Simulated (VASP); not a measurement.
# ScAl (Cmcm) in VASP: a series of runs, part 2 of 2

VASP 6.6.1. The steps go on from the part before.

## Step 4: Single point, PBEsol (18.47 Å³/atom)

This run uses another cell than the first one, of 18.47 Å³/atom.

The input, INCAR:

```
SYSTEM = ScAl
ALGO = Fast ; EDIFF = 1E-6
ENCUT = 520 ; GGA = PS
ISIF = 2 ; ISMEAR = 0
LASPH = .True. ; LCHARG = .True.
LELF = .True. ; LREAL = .False.
LVHAR = .True. ; LWAVE = .False.
NBANDS = 22 ; NELM = 100
PREC = Accurate ; SIGMA = 0.1
```

The input, KPOINTS:

```
k-points
0
Gamma
  14 14 10
  0 0 0
```

The input, POSCAR:

```
ScAl
1.0
    1.5937967657     -5.4250067546      0.0000000000
    1.5937967657      5.4250067546      0.0000000000
    0.0000000000      0.0000000000      4.2733588703
Sc Al
2 2
Direct
    0.8355570528      0.1644429472      0.2500000000
    0.1644429472      0.8355570528      0.7500000000
    0.5686834787      0.4313165213      0.2500000000
    0.4313165213      0.5686834787      0.7500000000
```

Potentials or basis: VASP PAW PBE potentials, release 64 (Sc_sv, Al).

Launch:

```
cat potpaw_PBE.64/Sc_sv/POTCAR potpaw_PBE.64/Al/POTCAR > POTCAR
mpirun -np 1 vasp_std > vasp.out
```

OUTCAR:

```text
SYSTEM = ScAl
   EDIFF = 1E-6
   ENCUT = 520
   GGA = PS
   ISIF = 2
   ISMEAR = 0
   LASPH = .True.
   LREAL = .False.
   NELM = 100
   PREC = Accurate

 ion  position               nearest neighbor table
   1  0.836  0.164  0.250-   4 2.86   4 2.86   4 2.86   4 2.86   3 2.90   3 2.99   3 2.99   2 3.25
                             2 3.25   2 3.25   2 3.25
   2  0.164  0.836  0.750-   3 2.86   3 2.86   3 2.86   3 2.86   4 2.90   4 2.99   4 2.99   1 3.25
                             1 3.25   1 3.25   1 3.25
   3  0.569  0.431  0.250-   4 2.61   4 2.61   2 2.86   2 2.86   2 2.86   2 2.86   1 2.90   1 2.99
                             1 2.99
   4  0.431  0.569  0.750-   3 2.61   3 2.61   1 2.86   1 2.86   1 2.86   1 2.86   2 2.90   2 2.99
                             2 2.99

  LATTYP: Found a base centered orthorhombic cell.
 ALAT       =     3.1875935314
 B/A-ratio  =     3.4038259277
 C/A-ratio  =     1.3406222682

  Lattice vectors:

 A1 = (   1.5937967657,  -5.4250067546,   0.0000000000)
 A2 = (   1.5937967657,   5.4250067546,   0.0000000000)
 A3 = (   0.0000000000,   0.0000000000,   4.2733588703)

Analysis of symmetry for initial positions (statically):
=====================================================================
 Subroutine PRICEL returns:
 Original cell was already a primitive cell.

 Routine SETGRP: Setting up the symmetry group for a
 base centered orthorhombic supercell.

 Subroutine GETGRP returns: Found  8 space group operations
 (whereof  4 operations were pure point group operations)
 out of a pool of  8 trial point group operations.

The static configuration has the point symmetry C_2h.
 The point group associated with its full space group is D_2h.

Analysis of symmetry for dynamics (positions and initial velocities):
=====================================================================
 Subroutine PRICEL returns:
[... 131 lines left out ...]
   IALGO  =     68    algorithm
   IMIX   =      4    mixing-type and parameters
     AMIX     =   0.40;   BMIX     =  1.00
     AMIX_MAG =   1.60;   BMIX_MAG =  1.00
  volume/ion in A,a.u.               =      18.47       124.67
  Fermi-wavevector in a.u.,A,eV,Ry     =   1.184632  2.238629 19.093763  1.403352
  Thomas-Fermi vector in A             =   2.320842
   LORBIT       =      0    0 simple, 1 ext, 2 COOP (PROOUT), +10 PAW based schemes
   GGA     = PS    functional components
   LHFCALC =     F    Hartree Fock is set to
   AEXX    =    0.0000 exact exchange contribution
   IVDW    =     0    specifies the selected vdW correction
   LEPSILON=     F    determine dielectric tensor
   LRPA    =     F    only Hartree local field effects (RPA)
 non-spin polarized calculation
 RMM-DIIS sequential band-by-band and
 Gauss-broadening in eV      SIGMA  =   0.10
  energy-cutoff  :      520.00
  volume of cell :       73.90
 maximum number of plane-waves:      2018
   NGX = 21   NGY = 21   NGZ = 15

 number of electron      28.0000006 magnetization

 Free energy of the ion-electron system (eV)
  ---------------------------------------------------
  ext. energy  EPLUGINS =         0.00000000
  ---------------------------------------------------
  free energy    TOTEN  =       -22.95931086 eV

  energy without entropy =      -22.93603045  energy(sigma->0) =      -22.94767066

 E-fermi :   5.8552     XC(G=0): -10.5324

 val. band max:        5.8539967367   @ k =   0.5000   0.1429   0.1000
 cond. band min:       5.8556035282   @ k =   0.5000   0.1429   0.4000
 fundamental gap:      0.0016067915
 Fermi energy:         5.8551839268

 k-point     1 :       0.0000    0.0000    0.0000
  band No.  band energies     occupation
      1     -42.9701      2.00000
      2     -42.9245      2.00000
      3     -21.8256      2.00000
      4     -21.8117      2.00000
      5     -21.6799      2.00000
      6     -21.6490      2.00000
[... 589 lines left out ...]
     21      10.1906      0.00000
     22      10.3671      0.00000

 [... further k-points ...]

------------------------ aborting loop because EDIFF is reached ----------------------------------------

  FORCE on cell =-STRESS in cart. coord.  units (eV):
  Direction    XX          YY          ZZ          XY          YZ          ZX
  --------------------------------------------------------------------------------------
  -------------------------------------------------------------------------------------
  Total        2.5088589      2.5185709      2.5181516      0.0000000      0.0000000      0.0000000
  in kB       54.3944062     54.6049712     54.5958797      0.0000000      0.0000000      0.0000000
  external PRESSURE =      54.5317524 kB  Pullay stress =       0.0000000 kB

 VOLUME and BASIS-vectors are now :
 -----------------------------------------------------------------------------
  energy-cutoff  :      520.00
  volume of cell :       73.90
      direct lattice vectors                 reciprocal lattice vectors
     1.593796766 -5.425006755  0.000000000     0.313716285 -0.092165784  0.000000000
     1.593796766  5.425006755  0.000000000     0.313716285  0.092165784  0.000000000
     0.000000000  0.000000000  4.273358870     0.000000000  0.000000000  0.234007962

 POSITION                                       TOTAL-FORCE (eV/Angst)
 -----------------------------------------------------------------------------------
      1.59380     -3.64080      1.06834         0.000000      0.011200     -0.000000
      1.59380      3.64080      3.20502         0.000000     -0.011200      0.000000
      1.59380     -0.74522      1.06834         0.000000      0.001209     -0.000000
      1.59380      0.74522      3.20502         0.000000     -0.001209     -0.000000
 -----------------------------------------------------------------------------------
    total drift:                                0.000000     -0.000000      0.000000

  FREE ENERGIE OF THE ION-ELECTRON SYSTEM (eV)
  ---------------------------------------------------
  free  energy   TOTEN  =       -22.9593108636 eV

  energy  without entropy=      -22.9360304498  energy(sigma->0) =      -22.94767066
```

It took 32 min on 1 thread of Oxide Virtual Turin-like, shared host; peak memory 0.57 GiB.

What came out:

- Free energy: -22.9593 eV
- Pressure: 5.5 GPa
- Largest force: 0.011 eV/Å
- Band gap on the k mesh: zero (bands 14 and 15 overlap by 1.58 eV)

Forces in eV/Å, atoms in the order of the input:
```
Sc   0.000  0.011  0.000
Sc   0.000 -0.011  0.000
Al   0.000  0.001  0.000
Al   0.000 -0.001  0.000
```

Caveat: the cell stands under pressure; the PAW data sets were made with another functional, which shifts forces and pressure a little.

## Step 5: The runs side by side

```tsv
cell	gap on the mesh (eV)	pressure (GPa)	largest force (eV/Å)
a = 5.555, b = 5.555, c = 4.205 Å, angles 90.0, 90.0, 147.8°, 4 atoms, atomic positions A	none	12.5	0.01
a = 5.605, b = 5.605, c = 4.240 Å, angles 90.0, 90.0, 147.5°, 4 atoms, atomic positions B	none	8.7	0.01
a = 5.654, b = 5.654, c = 4.273 Å, angles 90.0, 90.0, 147.3°, 4 atoms, atomic positions C	none	5.5	0.01
```

Alike in all rows: task single point; level PBEsol; potentials or basis VASP PAW PBE potentials, release 64 (Sc_sv, Al); no spin polarisation; k mesh 14 × 14 × 10; cutoff (eV) 520; smearing gaussian 0.1 eV.

Caveats: the cell stands under pressure; the PAW data sets were made with another functional, which shifts forces and pressure a little.

Absolute energies hang on the potentials; compare differences alone.
